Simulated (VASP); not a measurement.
# Au (Pm-3m) in VASP: notebook, part 2 of 2

VASP 6.6.1. Earlier steps stand in the parts before.

### 3 Electric field gradients, PBE (volume scaled by 1.06)

Input file INCAR:

```
PREC = Accurate ; ENCUT = 400
EDIFF = 1E-8 ; ISMEAR = -1
SIGMA = 0.08 ; LREAL = F
LASPH = T ; NELM = 120
ALGO = Normal ; ISIF = 2
LWAVE = F ; LCHARG = F
GGA = PE ; LEFG = T
NBANDS = 12 ; GGA_COMPAT = F
```

Input file KPOINTS:

```
regular mesh
0
Gamma
  12 12 12
```

Input file POSCAR:

```
Au
1.0
    2.8017749104      0.0000000000      0.0000000000
    0.0000000000      2.8017749104      0.0000000000
    0.0000000000      0.0000000000      2.8017749104
Au
1
Direct
    0.0000000000      0.0000000000      0.0000000000
```

Potentials or basis: VASP PAW PBE potentials, release 64 (Au).

Launch:

```console
> cat potpaw_PBE.64/Au/POTCAR > POTCAR
> mpirun -np 1 vasp_std > vasp.out
```

OUTCAR:

```text
PREC = Accurate
   ENCUT = 400
   EDIFF = 1E-8
   ISMEAR = -1
   LREAL = F
   LASPH = T
   NELM = 120
   ISIF = 2
   GGA = PE

 ion  position               nearest neighbor table
   1  0.000  0.000  0.000-

  LATTYP: Found a simple cubic cell.
 ALAT       =     2.8017749104

  Lattice vectors:

 A1 = (   2.8017749104,   0.0000000000,   0.0000000000)
 A2 = (   0.0000000000,   2.8017749104,   0.0000000000)
 A3 = (   0.0000000000,   0.0000000000,   2.8017749104)

Analysis of symmetry for initial positions (statically):
=====================================================================
 Subroutine PRICEL returns:
 Original cell was already a primitive cell.

 Routine SETGRP: Setting up the symmetry group for a
 simple cubic supercell.

 Subroutine GETGRP returns: Found 48 space group operations
 (whereof 48 operations were pure point group operations)
 out of a pool of 48 trial point group operations.

The static configuration has the point symmetry O_h .

Analysis of symmetry for dynamics (positions and initial velocities):
=====================================================================
 Subroutine PRICEL returns:
 Original cell was already a primitive cell.

 Routine SETGRP: Setting up the symmetry group for a
 simple cubic supercell.

 Subroutine GETGRP returns: Found 48 space group operations
 (whereof 48 operations were pure point group operations)
 out of a pool of 48 trial point group operations.

The dynamic configuration has the point symmetry O_h .

 Subroutine INISYM returns: Found 48 space group operations
 (whereof 48 operations are pure point group operations),
 and found     1 'primitive' translations

----------------------------------------------------------------------------------------

                                     Primitive cell

  volume of cell :      21.9938

  direct lattice vectors                    reciprocal lattice vectors
     2.801774910  0.000000000  0.000000000     0.356916609  0.000000000  0.000000000
     0.000000000  2.801774910  0.000000000     0.000000000  0.356916609  0.000000000
     0.000000000  0.000000000  2.801774910     0.000000000  0.000000000  0.356916609

  length of vectors
     2.801774910  2.801774910  2.801774910     0.356916609  0.356916609  0.356916609

  position of ions in fractional coordinates (direct lattice)
     0.000000000  0.000000000  0.000000000

  ion indices of the primitive-cell ions
   primitive index   ion index
                 1           1

----------------------------------------------------------------------------------------

 KPOINTS: regular mesh

Automatic generation of k-mesh.
 Grid dimensions read from file:
 generate k-points for:   12   12   12

 Generating k-lattice:

[... 69 lines left out ...]
   POTIM  = 0.5000    time-step for ionic-motion
   TEBEG  =    0.0;   TEEND  =   0.0 temperature during run
   PSTRESS=    0.0 pullay stress
   NELECT =      11.0000    total number of electrons
   NUPDOWN=      -1.0000    fix difference up-down
   EMIN   =  10.00;   EMAX   =-10.00  energy-range for DOS
   EFERMI =   0.00;   METHOD = LEGACY
   ISMEAR =    -1;   SIGMA  =   0.08  broadening in eV -4-tet -1-fermi 0-gaus
   EFERMI_NEDOS =   21; number of points for ismear=-14 and -15
   IALGO  =     38    algorithm
   IMIX   =      4    mixing-type and parameters
     AMIX     =   0.40;   BMIX     =  1.00
     AMIX_MAG =   1.60;   BMIX_MAG =  1.00
  volume/ion in A,a.u.               =      21.99       148.42
  Fermi-wavevector in a.u.,A,eV,Ry     =   1.299489  2.455677 22.975760  1.688671
  Thomas-Fermi vector in A             =   2.430749
   LORBIT       =      0    0 simple, 1 ext, 2 COOP (PROOUT), +10 PAW based schemes
   GGA     = PE    functional components
   LHFCALC =     F    Hartree Fock is set to
   AEXX    =    0.0000 exact exchange contribution
   IVDW    =     0    specifies the selected vdW correction
   LEPSILON=     F    determine dielectric tensor
   LRPA    =     F    only Hartree local field effects (RPA)
 non-spin polarized calculation
  energy-cutoff  :      400.00
  volume of cell :       21.99
 maximum number of plane-waves:       432
   NGX =  9   NGY =  9   NGZ =  9

 number of electron      10.9999997 magnetization

 Free energy of the ion-electron system (eV)
  ---------------------------------------------------
  ext. energy  EPLUGINS =         0.00000000
  ---------------------------------------------------
  free energy    TOTEN  =        -3.00238958 eV

  energy without entropy =       -2.99565786  energy(sigma->0) =       -2.99902372

 E-fermi :   5.5725     XC(G=0): -11.0996

 val. band max:        5.5128423405   @ k =   0.4167   0.2500   0.0000
 cond. band min:       5.5970043403   @ k =   0.4167   0.1667   0.1667
 fundamental gap:      0.0841619999
 Fermi energy:         5.5725452213

 k-point     1 :       0.0000    0.0000    0.0000
  band No.  band energies     occupation
      1      -1.7443      2.00000
      2       0.3126      2.00000
      3       0.3126      2.00000
      4       4.0894      2.00000
      5       4.0894      2.00000
      6       4.0894      2.00000
      7      19.0535      0.00000
      8      19.0535      0.00000
      9      19.0535      0.00000
     10      23.5831      0.00000
     11      25.9536      0.00000
     12      25.9536      0.00000
[... 331 lines left out ...]
 k-point    24 :       0.4167    0.3333    0.0000
  band No.  band energies     occupation
      1       0.7708      2.00000
      2       0.9263      2.00000
      3       3.0517      2.00000
      4       3.2939      2.00000
      5       3.5183      2.00000
      6       6.1179      0.00219
      7      10.3409      0.00000
      8      14.6622      0.00000
      9      18.8846      0.00000
     10      24.7820      0.00000
     11      27.0619      0.00000
     12      27.1381      0.00000

 [... further k-points ...]

------------------------ aborting loop because EDIFF is reached ----------------------------------------

  FORCE on cell =-STRESS in cart. coord.  units (eV):
  Direction    XX          YY          ZZ          XY          YZ          ZX
  --------------------------------------------------------------------------------------
  -------------------------------------------------------------------------------------
  Total       -0.7254065     -0.7254065     -0.7254065     -0.0000000     -0.0000000      0.0000000
  in kB      -52.8435870    -52.8435870    -52.8435870     -0.0000000     -0.0000000      0.0000000
  external PRESSURE =     -52.8435870 kB  Pullay stress =       0.0000000 kB

 VOLUME and BASIS-vectors are now :
 -----------------------------------------------------------------------------
  energy-cutoff  :      400.00
  volume of cell :       21.99
      direct lattice vectors                 reciprocal lattice vectors
     2.801774910  0.000000000  0.000000000     0.356916609  0.000000000  0.000000000
     0.000000000  2.801774910  0.000000000     0.000000000  0.356916609  0.000000000
     0.000000000  0.000000000  2.801774910     0.000000000  0.000000000  0.356916609

 POSITION                                       TOTAL-FORCE (eV/Angst)
 -----------------------------------------------------------------------------------
      0.00000      0.00000      0.00000         0.000000      0.000000      0.000000
 -----------------------------------------------------------------------------------
    total drift:                                0.000000      0.000000      0.000000

  FREE ENERGIE OF THE ION-ELECTRON SYSTEM (eV)
  ---------------------------------------------------
  free  energy   TOTEN  =        -3.0023895754 eV

  energy  without entropy=       -2.9956578594  energy(sigma->0) =       -2.99902372

 Electric field gradients (V/A^2)
---------------------------------------------------------------------
 ion       V_xx      V_yy      V_zz      V_xy      V_xz      V_yz
---------------------------------------------------------------------
   1       0.000    -0.000     0.000    -0.000     0.000     0.000
---------------------------------------------------------------------

 Electric field gradients after diagonalization (V/A^2)
 (convention: |V_zz| > |V_xx| > |V_yy|)
----------------------------------------------------------------------
 ion       V_xx      V_yy      V_zz     asymmetry (V_yy - V_xx)/ V_zz
----------------------------------------------------------------------
   1       0.000    -0.000     0.000      -0.733
----------------------------------------------------------------------

           NMR quadrupolar parameters

 Cq : quadrupolar parameter    Cq=e*Q*V_zz/h
 eta: asymmetry parameters     (V_yy - V_xx)/ V_zz
 Q  : nuclear electric quadrupole moment in mb (millibarn)
----------------------------------------------------------------------
 ion       Cq(MHz)       eta       Q (mb)
----------------------------------------------------------------------
   1       0.000      -0.733       1.000
----------------------------------------------------------------------
```

OSZICAR:

```text
N       E                     dE             d eps       ncg     rms          rms(c)
DAV:   1     0.390497777342E+02    0.39050E+02   -0.46162E+03  2208   0.627E+02
DAV:   2    -0.277445393758E+01   -0.41824E+02   -0.39212E+02  2336   0.155E+02
DAV:   3    -0.326053501210E+01   -0.48608E+00   -0.48556E+00  2396   0.161E+01
DAV:   4    -0.326257167993E+01   -0.20367E-02   -0.20365E-02  2268   0.121E+00
DAV:   5    -0.326259202041E+01   -0.20340E-04   -0.20340E-04  2432   0.118E-01    0.552E+00
DAV:   6    -0.301109147123E+01    0.25150E+00   -0.89062E-01  2112   0.702E+00    0.395E+00
DAV:   7    -0.300411969709E+01    0.69718E-02   -0.15239E-02  2328   0.986E-01    0.228E+00
DAV:   8    -0.300238571200E+01    0.17340E-02   -0.11322E-03  2216   0.239E-01    0.961E-02
DAV:   9    -0.300238266070E+01    0.30513E-05   -0.67870E-05  2264   0.618E-02    0.130E-02
DAV:  10    -0.300238962641E+01   -0.69657E-05   -0.53516E-06  2292   0.205E-02    0.909E-04
DAV:  11    -0.300238958128E+01    0.45127E-07   -0.64246E-08  2296   0.160E-03    0.504E-04
DAV:  12    -0.300238957535E+01    0.59312E-08   -0.16553E-08  2248   0.104E-03
   1 F= -.30023896E+01 E0= -.29990237E+01  d E =-.673172E-02
```

It took 6.9 s on 1 thread of Intel Xeon Platinum 8488C (Sapphire Rapids), shared host; peak memory 0.12 GiB.

Results:

```yaml
Free_energy: -3.0024 eV
Pressure: -5.3 GPa
```

Levels at points of the mesh, in eV from the Fermi level:
| k point | band 1 | band 2 | band 3 | band 4 | band 5 | band 6 | band 7 | band 8 | band 9 | band 10 |
| --- | --- | --- | --- | --- | --- | --- | --- | --- | --- | --- |
| (0.00, 0.00, 0.00) | -7.32 | -5.26 | -5.26 | -1.48 | -1.48 | -1.48 | 13.48 | 13.48 | 13.48 | 18.01 |
| (0.50, 0.00, 0.00) | -5.36 | -4.90 | -2.76 | -2.76 | -1.36 | -0.21 | 1.76 | 16.20 | 18.06 | 18.32 |
| (0.50, 0.50, 0.00) | -5.17 | -4.60 | -2.53 | -2.53 | -0.45 | 3.83 | 3.83 | 5.81 | 11.10 | 20.14 |
| (0.50, 0.50, 0.50) | -4.57 | -4.57 | -4.57 | -0.37 | -0.37 | 8.11 | 8.11 | 8.11 | 10.23 | 11.13 |

Caveat: without QUAD_EFG the Cq values of the log hold for a quadrupole moment of 1 mb, not for the nuclei; spin-orbit coupling is left out, which moves the levels of the heavy elements.
